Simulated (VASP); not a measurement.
Here is a VASP 6.6.1 calculation.

INCAR

```
SYSTEM = TeMoO
PREC = Accurate ; ENCUT = 520
EDIFF = 1E-6 ; ISMEAR = 1
SIGMA = 0.001 ; LREAL = .FALSE.
LASPH = .TRUE. ; NELM = 120
ALGO = Normal ; ISIF = 2
LWAVE = .FALSE. ; LCHARG = .FALSE.
LDIPOL = .TRUE. ; IDIPOL = 3
DIPOL = 0.5 0.5 0.300 ; GGA = PS
NBANDS = 20 ; GGA_COMPAT = .FALSE.
NELMDL = -8
```

File KPOINTS:

```
Automatic mesh
0
G
  6 6 1
  0 0 0
```

POSCAR

```
TeMoO
1.0
    3.2287902937      0.0000000000      0.0000000000
   -1.6143951469      2.7962144178      0.0000000000
    0.0000000000      0.0000000000     29.9731591336
Mo O Te
1 1 1
Direct
    0.0000000000      0.0000000000      0.3125316802
    0.3333333333      0.6666666667      0.3426671695
    0.6666666667      0.3333333333      0.2456070974
```

Potentials or basis: VASP PAW PBE potentials, release 64 (Mo_sv, O, Te).

The run is started by

```bash
$ cat potpaw_PBE.64/Mo_sv/POTCAR potpaw_PBE.64/O/POTCAR potpaw_PBE.64/Te/POTCAR > POTCAR
$ mpirun -np 1 vasp_std > vasp.out
```

What does it give for the largest force?

0.281 eV/Å.

What does it give for the band gap on the k mesh?

Zero (bands 13 and 14 overlap by 0.19 eV).

Forces in eV/Å, atoms in the order of the input:
```
Mo   0.000  0.000  0.281
O    0.000  0.000 -0.208
Te   0.000  0.000 -0.073
```

Caveat: the k points lie up to 0.37 Å⁻¹ apart; the PAW data sets were made with another functional, which shifts forces and pressure a little; spin-orbit coupling is left out, which moves the levels of the heavy elements.

Timing: the PBEsol single point behind this (3 atoms in its input) took 78 s on one MPI rank of Intel Xeon 8481C. The host was shared with other jobs.
